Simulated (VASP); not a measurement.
Here is a VASP 6.6.1 calculation.

INCAR

```
PREC = Accurate ; ENCUT = 600
EDIFF = 1E-6 ; ISMEAR = 0
SIGMA = 0.02 ; LREAL = False
LASPH = True ; NELM = 120
ALGO = Normal ; ISIF = 2
LWAVE = False ; LCHARG = False
GGA = PE ; NBANDS = 18
GGA_COMPAT = False
```

Contents of KPOINTS:

```
Automatic mesh
0
Gamma
  8 8 8
```

The input POSCAR:

```
HfO2
1.0
    0.0000000000      2.5490413413      2.5490413413
    2.5490413413      0.0000000000      2.5490413413
    2.5490413413      2.5490413413      0.0000000000
Hf O
1 2
Direct
    0.0000000000      0.0000000000      0.0000000000
    0.2500000000      0.2500000000      0.2500000000
    0.7500000000      0.7500000000      0.7500000000
```

Potentials or basis: VASP PAW PBE potentials, release 64 (Hf_pv, O).

Command:

```console
$ cat potpaw_PBE.64/Hf_pv/POTCAR potpaw_PBE.64/O/POTCAR > POTCAR
$ mpirun -np 1 vasp_std > vasp.out
```

Q: Predict the pressure.

A: -3.9 GPa.

Q: Predict the band gap on the k mesh.

A: 3.76 eV.

Caveat: the cell stands under tension; spin-orbit coupling is left out, which moves the levels of the heavy elements. A k mesh can miss the band edges.

The PBE single point behind this (3 atoms in its input) took 22 s on one MPI rank of Intel Xeon 8481C. The host was shared, so the time is rough.
